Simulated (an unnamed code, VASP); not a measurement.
ZrS2 in VASP and in the unnamed code

```
Zr S
1.0
     3.67440    0.00000    0.00000
    -1.83720    3.18212    0.00000
     0.00000    0.00000    6.03256
Zr S
1 2
Direct
  0.00000 0.00000 0.00000
  0.33333 0.66667 0.23976
  0.66667 0.33333 0.76024
```

Change from the starting cell: uniaxial_z strain +3.0%.

Alike in both runs: task single point; functional r2SCAN; k mesh 12 × 12 × 4; occupations fermi-dirac, width 0.02 eV; non-collinear spin, spin-orbit coupling.

|  | VASP | unnamed code |
| --- | --- | --- |
| version | VASP 6.6.1 | unnamed code |
| potentials or method | VASP PAW PBE potentials, release 64 (Zr_sv, S) | plane waves, PAW |
| plane-wave cutoff (eV) | 550 | 500 |
| valence electrons in the cell | 24 | 24 |

|  | VASP | unnamed code | unnamed code less VASP |
| --- | --- | --- | --- |
| pressure (GPa) | 0.4 | 0.4 | +0.03 |
| traceless stress, the component that is largest in VASP (GPa) | -0.40 | -0.41 | -0.016 |
| rms of the force components (eV/Å) | 0.017 | 0.018 | +0.0011 |

VASP's potentials were made for PBE, not for r2SCAN. Atom by atom the forces differ by 0.001 eV/Å (rms over components).

Time and hardware:

|  | VASP | unnamed code |
| --- | --- | --- |
| wall time | not given | 12 s |
| run on | 1 core | 2 threads |
| processor | virtual AMD Turin | AMD EPYC 7R13 (Zen 3) |
| GPUs | none | 1 NVIDIA H100 GPU |
| launch command | `mpirun -np 1 vasp_ncl > vasp.out` | not recorded |

Each run was timed once on a host shared with other jobs, which can slow it. A run may also have computed things that aren't shown. The unnamed code was a development build. These times show the scale of the cost.
